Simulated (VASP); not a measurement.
A run of VASP 6.6.1 is set up as follows.

INCAR

```
  PREC = Accurate
  ENCUT = 500
  EDIFF = 1E-6
  ISMEAR = 0
  SIGMA = 0.15
  LREAL = F
  LASPH = T
  NELM = 120
  ALGO = Normal
  ISIF = 2
  LWAVE = F
  LCHARG = F
  GGA = PE
  NBANDS = 45
  GGA_COMPAT = F
```

File KPOINTS:

```
regular mesh
0
Gamma
  2 2 3
```

POSCAR

```
Nb2WSe5
1.0
    9.0133487281      0.0000000038      0.0000000000
   -4.5066743674      7.8057889698      0.0000000000
    0.0000000000      0.0000000000      4.7797085411
Nb W Se
2 1 5
Direct
    0.3333333333      0.6666666667      0.0000000000
    0.6666666667      0.3333333333      0.0000000000
    0.0000000000      0.0000000000      0.5000000000
    0.5000000000      0.0000000000      0.5000000000
    0.0000000000      0.5000000000      0.5000000000
    0.5000000000      0.5000000000      0.5000000000
    0.3333333333      0.6666666667      0.5000000000
    0.6666666667      0.3333333333      0.5000000000
```

Potentials or basis: VASP PAW PBE potentials, release 64 (Nb_sv, W_sv, Se).

The run is started by

```bash
$ cat potpaw_PBE.64/Nb_sv/POTCAR potpaw_PBE.64/W_sv/POTCAR potpaw_PBE.64/Se/POTCAR > POTCAR
$ mpirun -np 1 vasp_std > vasp.out
```

(1) Predict the band gap on the k mesh.

(2) Estimate the pressure.

Results:

(1) zero (bands 35 and 36 overlap by 0.07 eV).

(2) 0.3 GPa.

Caveat: the k points lie up to 0.44 Å⁻¹ apart; spin-orbit coupling is left out, which moves the levels of the heavy elements.

The PBE single point behind this (8 atoms in its input) needed 1.8 min (wall time) on one MPI rank of Intel Xeon 8481C. The host was shared, so the time is rough.
